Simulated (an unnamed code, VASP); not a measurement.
# Two plane-wave programs on HfSn2S6

```
CELL_PARAMETERS angstrom
3.68433 0.00000 0.00000
-1.84217 3.19073 0.00000
0.00000 0.00000 20.41665
ATOMIC_POSITIONS crystal
Hf 0.00000 0.00000 0.00000
Sn 0.00000 0.00000 0.66817
Sn 0.00000 0.00000 0.33183
S 0.33333 0.66667 0.74091
S 0.33333 0.66667 0.07010
S 0.33333 0.66667 0.40456
S 0.66667 0.33333 0.92990
S 0.66667 0.33333 0.25909
S 0.66667 0.33333 0.59544
```

Alike in both runs: task relaxation of cell and atoms; functional PBE; k mesh 12 × 12 × 2; occupations gaussian, width 0.02 eV; no spin polarisation.

|  | VASP | unnamed code |
| --- | --- | --- |
| version | VASP 6.6.1 | unnamed code |
| potentials or method | VASP PAW PBE potentials, release 64 (Hf_pv, Sn_d, S) | scalar-relativistic, plane waves, PAW |
| plane-wave cutoff (eV) | 600 | 420 |
| valence electrons in the cell | 74 | 90 |

```tsv
	VASP	unnamed code	unnamed code less VASP
gap on the k mesh at the Fermi level, each at its own relaxed structure (eV)	1.22	1.20	-0.023
relaxed volume (Å³/atom)	26.61	26.67	+0.054
relaxed length of the cell vector where the two differ most in proportion (Å)	3.681	3.684	+0.0035
```

VASP's potentials hold 74 valence electrons a cell and the unnamed code's 90, so a difference there can come from the potentials and not from the codes.

Spin-orbit coupling is off throughout.

Cost of the runs:

|  | VASP | unnamed code |
| --- | --- | --- |
| wall time | not given | 76 s |
| run on | 4 cores (one MPI rank each) | 1 thread |
| processor | virtual AMD Turin | Arm Neoverse V1 |
| launch command | `mpirun -np 4 vasp_std > vasp.out` | `dft run input.yaml --threads 1 --pin off --max-ram 2560MiB --backend cpu --events-out ev --progress --plain --runs-dir out` |

Each run was timed once on a shared host, so it is rough. The unnamed code's time covers its whole relaxation, of 2 steps. The unnamed code was a development build.
